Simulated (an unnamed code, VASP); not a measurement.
# CdSe in VASP and in the unnamed code

```xyz
2
Lattice="4.4025 0.0000 0.0000 -2.2012 3.8126 0.0000 0.0000 0.0000 28.0000" Properties=species:S:1:pos:R:3 pbc="T T T"
Cd    0.0000    2.5418   14.1735
Se    2.2012    1.2709   13.8265
```

Alike in both runs: task single point; functional PBE; dispersion D3(BJ); k mesh 9 × 9 × 1; occupations gaussian, width 0.02 eV; non-collinear spin, spin-orbit coupling.

|  | VASP | unnamed code |
| --- | --- | --- |
| version | VASP 6.6.1 | unnamed code |
| potentials or method | VASP PAW PBE potentials, release 64 (Cd, Se), cutoff 520 eV | plane waves, PAW |
| valence electrons in the cell | 18 | 36 |

```tsv
	VASP	unnamed code	unnamed code less VASP
rms of the force components (eV/Å)	0.011	0.002	-0.0086
```

Atom by atom the forces differ by 0.009 eV/Å (rms over components). VASP's potentials hold 18 valence electrons a cell and the unnamed code's 36, so a difference there can come from the potentials and not from the codes. The unnamed code's warnings: k point list ram cut.
